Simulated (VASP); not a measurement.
Wanted: the native input for a VASP 6.6.1 run.

```yaml
Task: single point
Functional: LDA
Potentials_or_basis: VASP PAW LDA potentials, release 64 (In_d, As)
Cutoff: 500 eV
k_mesh: 12 × 12 × 12
Occupations: gaussian, width 0.1 eV
Spin: no spin polarisation
Dipole_correction: no
Further_INCAR_settings: ALGO = Normal; EDIFF = 1e-06; NBANDS = 16
```

The structure of InAs lies in POSCAR:

```
InAs
1.0
    0.0000000000      3.0129536338      3.0129536338
    3.0129536338      0.0000000000      3.0129536338
    3.0129536338      3.0129536338      0.0000000000
In As
1 1
Direct
    0.0000000000      0.0000000000      0.0000000000
    0.2500000000      0.2500000000      0.2500000000
```

These files were run (other wordings do the same):

INCAR

```
PREC = Accurate
ENCUT = 500
EDIFF = 1E-6
ISMEAR = 0
SIGMA = 0.1
LREAL = F
LASPH = T
NELM = 120
ALGO = Normal
ISIF = 2
LWAVE = F
LCHARG = T
LELF = T
LVHAR = T
NBANDS = 16
GGA_COMPAT = F
```

KPOINTS

```
regular mesh
0
Gamma
  12 12 12
```

Potentials or basis: VASP PAW LDA potentials, release 64 (In_d, As).

Command:

```console
$ cat potpaw_LDA.64/In_d/POTCAR potpaw_LDA.64/As/POTCAR > POTCAR
$ mpirun -np 1 vasp_std > vasp.out
```

Results of the run:

| Item | Value |
| --- | --- |
| Pressure | 0.1 GPa |
| Band gap on the k mesh | zero (filled and empty bands touch) |

Caveat: semilocal functionals underestimate gaps, and a narrow one can read as zero; spin-orbit coupling is left out, which moves the levels of the heavy elements.

It took 36 s on 1 thread of Intel(R) Xeon(R) Processor (Emerald Rapids), with other jobs on the host, peak memory 0.19 GiB.
